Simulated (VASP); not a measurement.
Crystal: Ti2O.

```xyz
3
Lattice="2.9194 0.0000 0.0000 -1.4597 2.5283 0.0000 0.0000 0.0000 4.7130" Properties=species:S:1:pos:R:3 pbc="T T T"
Ti    1.4597    0.8428    1.3137
Ti    0.0000    1.6855    3.3993
O     0.0000    0.0000    0.0000
```

* Program: VASP 6.6.1
* Task: relaxation of cell and atoms
* Functional: r2SCAN
* Potentials or basis: VASP PAW PBE potentials, release 64 (Ti_sv, O)
* Cutoff: 600 eV
* k mesh: 18 × 18 × 10
* Occupations: gaussian, width 0.1 eV
* Spin: no spin polarisation

At the start: pressure 10.1 GPa; volume 11.60 Å³/atom.

Problem. Where does the relaxation end?

Solution. Over 10 steps the energy falls by 32.5 meV/atom and the volume is 12.16 Å³/atom (+4.9 %); space group P-3m1 (No. 164, to 0.1 Å) before and after.

The path:
```
step  energy change (eV)  largest force (eV/Å)  pressure (GPa)  volume (Å³)
   1              0.0000                1.0051           10.08        34.79
   2             -0.0247                0.0584           -9.78        38.58
   3             -0.0909                0.3179           -1.63        36.75
   4             -0.0909                0.3282           -1.42        36.71
   5             -0.0965                0.0142            0.74        36.34
   6             -0.0968                0.0419            0.38        36.40
   7             -0.0974                0.0039           -0.08        36.50
   8             -0.0974                0.0056           -0.23        36.52
   9             -0.0974                0.0072            0.14        36.46
  10             -0.0975                0.0066           -0.01        36.49
```

Final structure:
```xyz
3
Lattice="2.9552 0.0000 0.0000 -1.4776 2.5593 0.0000 0.0000 0.0000 4.8244" Properties=species:S:1:pos:R:3 pbc="T T T"
Ti    1.4776    0.8531    1.3001
Ti    0.0000    1.7062    3.5243
O    -1.4776    2.5593    0.0000
```

Caveat: the PAW data sets were made with another functional, which shifts forces and pressure a little.

Time and hardware: the r2SCAN cell relaxation behind this (3 atoms in its input) took 44 min on 4 MPI ranks of virtual AMD Turin. Launch command: `mpirun -np 4 vasp_std > vasp.out`. The host was shared, so the time is rough.
